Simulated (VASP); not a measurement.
HfN, 2 atoms in the cell. The structure is cubic, space group Fm-3m (No. 225). The conventional cell has a = 4.471 Å, b = 4.471 Å, c = 4.471 Å, α = 90.00°, β = 90.00°, γ = 90.00°. Within 3.0 Å of Hf (site symmetry m-3m) lie 6 N at 2.24 Å. N (site symmetry m-3m) has 6 Hf at 2.24 Å within 3.0 Å. 

| Item | Value |
| --- | --- |
| Program | VASP 6.6.1 |
| Task | single point |
| Functional | LDA |
| Potentials or basis | VASP PAW LDA potentials, release 64 (Hf_pv, N) |
| Cutoff | 600 eV |
| k mesh | 8 × 8 × 8 |
| Occupations | gaussian, width 0.1 eV |
| Spin | no spin polarisation |
| Dipole correction | no |
| Further INCAR settings | ALGO = Normal; EDIFF = 1e-06; NBANDS = 14 |

Potentials or basis: VASP PAW LDA potentials, release 64 (Hf_pv, N).

Command:

```sh
$ cat potpaw_LDA.64/Hf_pv/POTCAR potpaw_LDA.64/N/POTCAR > POTCAR
$ mpirun -np 1 vasp_std > vasp.out
```

Hardware: 1 thread of Intel Xeon 8481C, on a shared host.

Problem. How long does it take, and how much memory?

Solution. It took 12 s on 1 thread of Intel Xeon 8481C, with other jobs on the host, peak memory 0.15 GiB. Counts: scf iterations 12, k points 29.
